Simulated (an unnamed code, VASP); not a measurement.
## KInGaC6N6: VASP beside the unnamed code

```
K In Ga C N
1.0
     0.00000    5.50689    5.50689
     5.50689    0.00000    5.50689
     5.50689    5.50689    0.00000
K In Ga C N
1 1 1 6 6
Direct
  0.25000 0.25000 0.25000
  0.50000 0.50000 0.50000
  0.00000 0.00000 0.00000
  0.80739 0.19261 0.19261
  0.80739 0.19261 0.80739
  0.80739 0.80739 0.19261
  0.19261 0.80739 0.80739
  0.19261 0.80739 0.19261
  0.19261 0.19261 0.80739
  0.70064 0.29936 0.29936
  0.70064 0.29936 0.70064
  0.70064 0.70064 0.29936
  0.29936 0.70064 0.70064
  0.29936 0.70064 0.29936
  0.29936 0.29936 0.70064
```

Alike in both runs: task single point; functional PBE; k mesh 4 × 4 × 4; occupations gaussian, width 0.1 eV; collinear spin.

```csv
,VASP,unnamed code
version,VASP 6.6.1,unnamed code
potentials or method,"VASP PAW PBE potentials, release 64 (K_sv, In_d, Ga_d, C, N)","scalar-relativistic, plane waves, PAW"
plane-wave cutoff (eV),520,420
valence electrons in the cell,89,89
```

VASP gave:

- gap on the k mesh at the Fermi level (eV): none
- pressure (GPa): 0.5
- rms of the force components (eV/Å): 0.192
- net moment per atom (μB): 0.00

Q: What did the unnamed code give for the same quantities?

A: gap on the k mesh at the Fermi level (eV): none; pressure (GPa): 0.2; rms of the force components (eV/Å): 0.006; net moment per atom (μB): 0.00.

Atom by atom the forces differ by 0.186 eV/Å (rms over components). A gap of «none» marks a metal or a gap that the smearing closes. One of these differences is far larger than is usual between the two programs; its cause wasn't traced. The unnamed code's warnings: seeded moment not kept.

Noted on VASP's run: the standard files for N, O and F lose accuracy on very short bonds.

Cost of the runs:

|  | VASP | unnamed code |
| --- | --- | --- |
| wall time | not given | 59 s |
| run on | 1 core | 1 thread |
| processor | Intel Xeon 6975P-C (Granite Rapids) | Intel Xeon Platinum 8175M (Skylake/Cascade Lake) |
| launch command | `mpirun -np 1 vasp_std > vasp.out` | `dft run input.yaml --threads 1 --pin off --max-ram 2560MiB --backend cpu --events-out ev --progress --plain --runs-dir out` |

Each time is that of a single run on a shared host, so it is rough. A time includes anything else that the run computed. The unnamed code was a development build.
